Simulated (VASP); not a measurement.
# Co (Fd-3m) in VASP: a series of runs

Runs on Co. Level: RPBE. Tasks: single point.

Everything below comes from runs of VASP 6.6.1. Logs are shortened: lines on timing, memory, paths and dates and some standing lists are left out, and cuts for length are marked.

**1. The cell of the first run**

Symmetry: Fd-3m, No. 227, cubic system. Conventional cell: a = 4.973 Å, b = 4.973 Å, c = 4.973 Å, α = 90.00°, β = 90.00°, γ = 90.00°. Within 2.8 Å of Co (site symmetry -43m) lie 4 Co at 2.15 Å.

**2. Single point, RPBE**

File INCAR:

```
SYSTEM = Co
PREC = Accurate
ENCUT = 520
EDIFF = 1E-6
ISMEAR = -1
SIGMA = 0.1
LREAL = .False.
LASPH = .True.
NELM = 80
ALGO = Normal
ISIF = 2
LWAVE = .False.
LCHARG = .False.
GGA = RP
NBANDS = 16
```

File KPOINTS:

```
regular mesh
0
Gamma
  11 11 11
  0 0 0
```

File POSCAR:

```
Co
1.0
    0.0000000000      2.4863675403      2.4863675403
    2.4863675403      0.0000000000      2.4863675403
    2.4863675403      2.4863675403      0.0000000000
Co
2
Direct
    0.1250000000      0.1250000000      0.1250000000
    0.8750000000      0.8750000000      0.8750000000
```

Potentials or basis: VASP PAW PBE potentials, release 64 (Co).

Run with:

```bash
cat potpaw_PBE.64/Co/POTCAR > POTCAR
mpirun -np 1 vasp_std > vasp.out
```

OUTCAR:

```text
SYSTEM = Co
   PREC = Accurate
   ENCUT = 520
   EDIFF = 1E-6
   ISMEAR = -1
   LREAL = .False.
   LASPH = .True.
   NELM = 80
   ISIF = 2
   GGA = RP

 ion  position               nearest neighbor table
   1  0.125  0.125  0.125-   2 2.15   2 2.15   2 2.15   2 2.15
   2  0.875  0.875  0.875-   1 2.15   1 2.15   1 2.15   1 2.15

  LATTYP: Found a face centered cubic cell.
 ALAT       =     4.9727350806

  Lattice vectors:

 A1 = (   0.0000000000,   2.4863675403,   2.4863675403)
 A2 = (   2.4863675403,   0.0000000000,   2.4863675403)
 A3 = (   2.4863675403,   2.4863675403,   0.0000000000)

Analysis of symmetry for initial positions (statically):
=====================================================================
 Subroutine PRICEL returns:
 Original cell was already a primitive cell.

 Routine SETGRP: Setting up the symmetry group for a
 face centered cubic supercell.

 Subroutine GETGRP returns: Found 48 space group operations
 (whereof 12 operations were pure point group operations)
 out of a pool of 48 trial point group operations.

The static configuration has the point symmetry D_3d.
 The point group associated with its full space group is O_h .

Analysis of symmetry for dynamics (positions and initial velocities):
=====================================================================
 Subroutine PRICEL returns:
 Original cell was already a primitive cell.

 Routine SETGRP: Setting up the symmetry group for a
 face centered cubic supercell.

 Subroutine GETGRP returns: Found 48 space group operations
 (whereof 12 operations were pure point group operations)
 out of a pool of 48 trial point group operations.

The dynamic configuration has the point symmetry D_3d.
 The point group associated with its full space group is O_h .

 Subroutine INISYM returns: Found 48 space group operations
 (whereof 12 operations are pure point group operations),
 and found     1 'primitive' translations

----------------------------------------------------------------------------------------

                                     Primitive cell

  volume of cell :      30.7416

  direct lattice vectors                    reciprocal lattice vectors
     0.000000000  2.486367540  2.486367540    -0.201096576  0.201096576  0.201096576
     2.486367540  0.000000000  2.486367540     0.201096576 -0.201096576  0.201096576
     2.486367540  2.486367540  0.000000000     0.201096576  0.201096576 -0.201096576

  length of vectors
     3.516254697  3.516254697  3.516254697     0.348309488  0.348309488  0.348309488

  position of ions in fractional coordinates (direct lattice)
     0.125000000  0.125000000  0.125000000
     0.875000000  0.875000000  0.875000000

  ion indices of the primitive-cell ions
   primitive index   ion index
                 1           1
                 2           2

----------------------------------------------------------------------------------------

 KPOINTS: regular mesh

Automatic generation of k-mesh.
 Grid dimensions read from file:
 generate k-points for:   11   11   11

 Generating k-lattice:

  Cartesian coordinates                     Fractional coordinates (reciprocal lattice)
    -0.018281507  0.018281507  0.018281507     0.090909091  0.000000000  0.000000000
     0.018281507 -0.018281507  0.018281507     0.000000000  0.090909091  0.000000000
     0.018281507  0.018281507 -0.018281507     0.000000000  0.000000000  0.090909091

  Length of vectors
     0.031664499  0.031664499  0.031664499

  Shift w.r.t. Gamma in fractional coordinates (k-lattice)
     0.000000000  0.000000000  0.000000000

 Subroutine IBZKPT returns following result:
 ===========================================

 Found     56 irreducible k-points:

 Following reciprocal coordinates:
            Coordinates               Weight
  0.000000  0.000000  0.000000      1.000000
  0.090909  0.000000  0.000000      8.000000
  0.181818  0.000000  0.000000      8.000000
  0.272727  0.000000  0.000000      8.000000
  0.363636  0.000000  0.000000      8.000000
  0.454545  0.000000  0.000000      8.000000
[... 16 lines left out ...]
 -0.272727  0.181818  0.000000     24.000000
 -0.181818  0.181818  0.000000     12.000000
 [... further k-points ...]
   k-points           NKPTS =     56   k-points in BZ     NKDIM =     56   number of bands    NBANDS=     16
   number of dos      NEDOS =    301   number of ions     NIONS =      2
   total plane-waves  NPLWV =  21952
   dimension x,y,z NGX =    28 NGY =   28 NGZ =   28
   dimension x,y,z NGXF=    56 NGYF=   56 NGZF=   56
   ions per type =               2
   NGX,Y,Z   is equivalent  to a cutoff of  13.24, 13.24, 13.24 a.u.
   NGXF,Y,Z  is equivalent  to a cutoff of  26.48, 26.48, 26.48 a.u.
 SYSTEM =  Co
   PREC   = accura    normal or accurate (medium, high low for compatibility)
   ISTART =      0    job   : 0-new  1-cont  2-samecut
   ICHARG =      2    charge: 1-file 2-atom 10-const
   ISPIN  =      1    spin polarized calculation?
   LNONCOLLINEAR =      F non collinear calculations
   LSORBIT =      F    spin-orbit coupling
   LASPH  =      T    aspherical Exc in radial PAW
   ENCUT  =  520.0 eV  38.22 Ry    6.18 a.u.   6.54  6.54  6.54*2*pi/ulx,y,z
   NELM   =     80;   NELMIN=  2; NELMDL= -5     # of ELM steps
   EDIFF  = 0.1E-05   stopping-criterion for ELM
   LREAL  =      F    real-space projection
   EDIFFG = 0.1E-04   stopping-criterion for IOM
   NSW    =      0    number of steps for IOM
   IBRION =     -1    ionic relax: 0-MD 1-quasi-New 2-CG
   NFREE  =      0    steps in history (QN), initial steepest desc. (CG)
   ISIF   =      2    stress and relaxation
   ISYM   =      2    0-nonsym 1-usesym 2-fastsym
   POTIM  = 0.5000    time-step for ionic-motion
   TEBEG  =    0.0;   TEEND  =   0.0 temperature during run
   PSTRESS=    0.0 pullay stress
   NELECT =      18.0000    total number of electrons
   NUPDOWN=      -1.0000    fix difference up-down
   EMIN   =  10.00;   EMAX   =-10.00  energy-range for DOS
   EFERMI =   0.00;   METHOD = LEGACY
   ISMEAR =    -1;   SIGMA  =   0.10  broadening in eV -4-tet -1-fermi 0-gaus
   EFERMI_NEDOS =   21; number of points for ismear=-14 and -15
   IALGO  =     38    algorithm
   IMIX   =      4    mixing-type and parameters
     AMIX     =   0.40;   BMIX     =  1.00
     AMIX_MAG =   1.60;   BMIX_MAG =  1.00
  volume/ion in A,a.u.               =      15.37       103.73
  Fermi-wavevector in a.u.,A,eV,Ry     =   1.369589  2.588148 25.521465  1.875775
  Thomas-Fermi vector in A             =   2.495451
   LORBIT       =      0    0 simple, 1 ext, 2 COOP (PROOUT), +10 PAW based schemes
   GGA     = RP    functional components
   LHFCALC =     F    Hartree Fock is set to
   AEXX    =    0.0000 exact exchange contribution
   IVDW    =     0    specifies the selected vdW correction
   LEPSILON=     F    determine dielectric tensor
   LRPA    =     F    only Hartree local field effects (RPA)
 non-spin polarized calculation
  energy-cutoff  :      520.00
  volume of cell :       30.74
 maximum number of plane-waves:       869
 NGX is ok and might be reduce to    28
   NGX = 13   NGY = 13   NGZ = 13

 number of electron      18.0000007 magnetization

 Free energy of the ion-electron system (eV)
  ---------------------------------------------------
  ext. energy  EPLUGINS =         0.00000000
  ---------------------------------------------------
  free energy    TOTEN  =       -10.44259439 eV

  energy without entropy =      -10.29239264  energy(sigma->0) =      -10.36749352

 E-fermi :   6.0947     XC(G=0): -11.0594

 val. band max:        6.0728540363   @ k =  -0.4545   0.2727   0.0909
 cond. band min:       6.1057188576   @ k =   0.4545   0.1818   0.0000
 fundamental gap:      0.0328648213
 Fermi energy:         6.0947442825

 k-point     1 :       0.0000    0.0000    0.0000
  band No.  band energies     occupation
      1      -0.5948      2.00000
      2       3.2282      2.00000
      3       3.2282      2.00000
      4       3.3634      2.00000
      5       3.3634      2.00000
      6       3.3634      2.00000
[... 8 lines left out ...]
     15      19.4065      0.00000
     16      19.4065      0.00000

 k-point     2 :       0.0909    0.0000    0.0000
  band No.  band energies     occupation
      1      -0.4357      2.00000
      2       3.1346      2.00000
      3       3.1346      2.00000
      4       3.3716      2.00000
      5       3.4931      2.00000
      6       3.4931      2.00000
[... 8 lines left out ...]
     15      20.1607      0.00000
     16      20.5073      0.00000

 k-point     3 :       0.1818    0.0000    0.0000
  band No.  band energies     occupation
      1       0.0297      2.00000
      2       3.0599      2.00000
      3       3.0599      2.00000
      4       3.4049      2.00000
      5       3.6461      2.00000
      6       3.6461      2.00000
[... 8 lines left out ...]
     15      19.6539      0.00000
     16      21.3211      0.00000

 k-point     4 :       0.2727    0.0000    0.0000
  band No.  band energies     occupation
      1       0.7575      2.00000
      2       3.0610      2.00000
      3       3.0610      2.00000
      4       3.4746      2.00000
      5       3.6964      2.00000
      6       3.6964      2.00000
[... 8 lines left out ...]
     15      19.1143      0.00000
     16      20.5721      0.00000
[... 324 lines left out ...]
 k-point    22 :      -0.3636    0.1818    0.0000
  band No.  band energies     occupation
      1       2.4217      2.00000
      2       3.0638      2.00000
      3       3.1157      2.00000
      4       3.3081      2.00000
      5       3.6922      2.00000
      6       3.9763      2.00000
[... 8 lines left out ...]
     15      17.5221      0.00000
     16      21.4198      0.00000

 k-point    23 :      -0.2727    0.1818    0.0000
  band No.  band energies     occupation
      1       1.7599      2.00000
      2       2.9412      2.00000
      3       3.2374      2.00000
      4       3.3267      2.00000
      5       3.6119      2.00000
      6       4.0598      2.00000
[... 8 lines left out ...]
     15      18.0643      0.00000
     16      21.2353      0.00000

 k-point    24 :      -0.1818    0.1818    0.0000
  band No.  band energies     occupation
      1       0.9944      2.00000
      2       2.8917      2.00000
      3       3.2421      2.00000
      4       3.3527      2.00000
      5       3.6146      2.00000
      6       3.9896      2.00000
[... 8 lines left out ...]
     15      18.8005      0.00000
     16      21.0444      0.00000

 [... further k-points ...]

------------------------ aborting loop because EDIFF is reached ----------------------------------------

  FORCE on cell =-STRESS in cart. coord.  units (eV):
  Direction    XX          YY          ZZ          XY          YZ          ZX
  --------------------------------------------------------------------------------------
  -------------------------------------------------------------------------------------
  Total       -0.1329700     -0.1329700     -0.1329700      0.0000000     -0.0000000      0.0000000
  in kB       -6.9300810     -6.9300810     -6.9300810      0.0000000     -0.0000000      0.0000000
  external PRESSURE =      -6.9300810 kB  Pullay stress =       0.0000000 kB

 VOLUME and BASIS-vectors are now :
 -----------------------------------------------------------------------------
  energy-cutoff  :      520.00
  volume of cell :       30.74
      direct lattice vectors                 reciprocal lattice vectors
     0.000000000  2.486367540  2.486367540    -0.201096576  0.201096576  0.201096576
     2.486367540  0.000000000  2.486367540     0.201096576 -0.201096576  0.201096576
     2.486367540  2.486367540  0.000000000     0.201096576  0.201096576 -0.201096576

 POSITION                                       TOTAL-FORCE (eV/Angst)
 -----------------------------------------------------------------------------------
      0.62159      0.62159      0.62159         0.000000     -0.000000     -0.000000
      4.35114      4.35114      4.35114        -0.000000      0.000000      0.000000
 -----------------------------------------------------------------------------------
    total drift:                                0.000000      0.000000     -0.000000

  FREE ENERGIE OF THE ION-ELECTRON SYSTEM (eV)
  ---------------------------------------------------
  free  energy   TOTEN  =       -10.4425943896 eV

  energy  without entropy=      -10.2923926450  energy(sigma->0) =      -10.36749352
```

Wall time 59 s (1 thread of AMD EPYC 7R13, shared host); peak memory 0.14 GiB.

Results:

| Item | Value |
| --- | --- |
| Free energy | -10.4426 eV |
| Pressure | -0.7 GPa |
| Band gap on the k mesh | zero (band 9 reaches 6.51 eV, above the bottom of band 10 at 5.85 eV) |

Levels at points of the mesh, in eV from the Fermi level:
```
           k point  band 6  band 7  band 8  band 9  band 10  band 11  band 12  band 13
(0.00, 0.00, 0.00)   -2.73   -0.98   -0.98   -0.98     0.27     0.27    12.98    12.98
```

Caveat: the PAW data sets were made with another functional, which shifts forces and pressure a little; the run has no spin polarisation.

**3. Single point, RPBE (volume scaled by 0.88)**

Changes to INCAR since step 2:

```diff
@@ -3,3 +3,3 @@
 ENCUT = 520
-EDIFF = 1E-6
+EDIFF = 1E-7
 ISMEAR = -1
@@ -8,3 +8,3 @@
 LASPH = .True.
-NELM = 80
+NELM = 60
 ALGO = Normal
```

File KPOINTS:

```
Automatic mesh
0
Gamma
  12 12 12
  0 0 0
```

File POSCAR:

```
Co
1.0
    0.0000000000      2.3826461609      2.3826461609
    2.3826461609      0.0000000000      2.3826461609
    2.3826461609      2.3826461609      0.0000000000
Co
2
Direct
    0.1250000000      0.1250000000      0.1250000000
    0.8750000000      0.8750000000      0.8750000000
```

Potentials or basis: VASP PAW PBE potentials, release 64 (Co).

Run with:

```bash
cat potpaw_PBE.64/Co/POTCAR > POTCAR
mpirun -np 1 vasp_std > vasp.out
```

It took 80 s on 1 thread of AMD EPYC 7R13, shared host; peak memory 0.14 GiB.

It converged, with:

```yaml
Free_energy: -10.2649 eV
Pressure: 18.3 GPa
Band_gap_on_the_k_mesh: zero (band 9 reaches 8.16 eV, above the bottom of band 10 at 7.31 eV)
```

Levels at points of the mesh, in eV from the Fermi level:
```csv
k point,band 6,band 7,band 8,band 9,band 10,band 11,band 12,band 13
"(0.00, 0.00, 0.00)",-3.20,-1.17,-1.17,-1.17,0.34,0.34,14.24,14.24
"(0.50, 0.00, 0.00)",-3.21,-1.68,-0.65,-0.65,0.11,0.11,1.70,10.53
"(0.50, 0.50, 0.00)",-2.12,-1.51,-1.51,0.30,0.30,2.05,2.05,5.17
```

Caveat: the PAW data sets were made with another functional, which shifts forces and pressure a little; the run has no spin polarisation. Spin polarisation is off, so any magnetic state and its effect on volume and gap are missing.

**4. Single point, RPBE (volume scaled by 0.96)**

File INCAR:

```
SYSTEM = Co
PREC = Accurate ; ENCUT = 520
EDIFF = 1E-6 ; ISMEAR = -1
SIGMA = 0.1 ; LREAL = .False.
LASPH = .True. ; NELM = 100
ALGO = Normal ; ISIF = 2
LWAVE = .False. ; LCHARG = .True.
GGA = RP ; LELF = .True.
LVHAR = .True. ; NBANDS = 16
```

File KPOINTS:

```
regular mesh
0
Gamma
  12 12 12
  0 0 0
```

File POSCAR:

```
Co
1.0
    0.0000000000      2.4527638596      2.4527638596
    2.4527638596      0.0000000000      2.4527638596
    2.4527638596      2.4527638596      0.0000000000
Co
2
Direct
    0.1250000000      0.1250000000      0.1250000000
    0.8750000000      0.8750000000      0.8750000000
```

Run with:

```bash
cat potpaw_PBE.64/Co/POTCAR > POTCAR
mpirun -np 1 vasp_std > vasp.out
```

Run time: 69 s. Hardware: 1 thread of AMD EPYC 7R13, shared host; peak memory 0.14 GiB.

The run converged. Its results:

| Quantity | Value |
| --- | --- |
| Free energy | -10.4299 eV |
| Pressure | 4.3 GPa |
| Band gap on the k mesh | zero (band 9 reaches 7.03 eV, above the bottom of band 10 at 6.29 eV) |

Levels at points of the mesh, in eV from the Fermi level:
```csv
k point,band 5,band 6,band 7,band 8,band 9,band 10,band 11,band 12,band 13,band 14
"(0.00, 0.00, 0.00)",-2.87,-2.87,-1.04,-1.04,-1.04,0.29,0.29,13.38,13.38,13.38
"(0.50, 0.00, 0.00)",-2.88,-2.88,-1.50,-0.59,-0.59,0.09,0.09,1.51,9.84,9.84
"(0.50, 0.50, 0.00)",-1.99,-1.99,-1.33,-1.33,0.27,0.27,1.89,1.89,4.95,4.95
```

Caveat: the PAW data sets were made with another functional, which shifts forces and pressure a little; the run has no spin polarisation. Spin polarisation is off, so any magnetic state and its effect on volume and gap are missing.

**5. The runs side by side**

```csv
cell,k mesh,gap on the mesh (eV),pressure (GPa)
"a = 3.516 Å, angles 60.0°, 2 atoms",11 × 11 × 11,none,-0.7
"a = 3.370 Å, angles 60.0°, 2 atoms",12 × 12 × 12,none,18.3
"a = 3.469 Å, angles 60.0°, 2 atoms",12 × 12 × 12,none,4.3
```

Alike in all rows: task single point; level RPBE; potentials or basis VASP PAW PBE potentials, release 64 (Co); no spin polarisation; cutoff (eV) 520; smearing fermi-dirac 0.1 eV.

Caveats: the PAW data sets were made with another functional, which shifts forces and pressure a little; the run has no spin polarisation.

Absolute energies hang on the potentials; compare differences alone.
